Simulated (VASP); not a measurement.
Runs of VASP 6.6.1 on Bi. The structure is that of space group R-3m (No. 166), or close to it. The cells are those of the table. 

```csv
cell,further INCAR settings,gap on the mesh (eV),pressure (GPa),largest force (eV/Å)
"a = 4.675 Å, angles 57.2°, 2 atoms",ALGO = Fast; EDIFF = 1e-06; NBANDS = 22,none,1.7,0.35
"a = 4.795 Å, angles 56.6°, 2 atoms",ALGO = Fast; EDIFF = 1e-06; NBANDS = 22,none,(b),0.04
"a = 4.703 Å, angles 55.9°, 2 atoms",ALGO = Fast; EDIFF = 1e-06; NBANDS = 22,none,2.8,0.40
"a = 4.817 Å, angles 57.2°, 2 atoms",ALGO = Fast; EDIFF = 1e-06; NBANDS = 22,none,-2.5,0.06
"a = 4.845 Å, angles 56.0°, 2 atoms",ALGO = Fast; EDIFF = 1e-07; NBANDS = 22,none,(a),0.06
```

Alike in all rows: task single point; level PBEsol; potentials or basis VASP PAW PBE potentials, release 64 (Bi_d); no spin polarisation; k mesh 12 × 12 × 12; cutoff (eV) 520; smearing gaussian 0.15 eV.

Question: Estimate the missing entries.

Answer: (a) -1.8; (b) -1.3.

Caveats: the PAW data sets were made with another functional, which shifts forces and pressure a little; spin-orbit coupling is left out, which moves the levels of the heavy elements.

A k mesh can miss the band edges, and the runs leave out spin-orbit coupling on Bi.

A gap of «none» marks levels without a gap at the run's occupations.

Timing: 5 timed runs behind this (PBEsol single point; inputs of 2 atoms) took 2 to 3.5 min of wall time each (median 2.5 min), on one MPI rank of Intel Xeon 6975P-C (Granite Rapids) or Intel Xeon Platinum 8259CL (Skylake/Cascade Lake). Launch command: `mpirun -np 1 vasp_std > vasp.out`. The hosts were shared with other jobs.
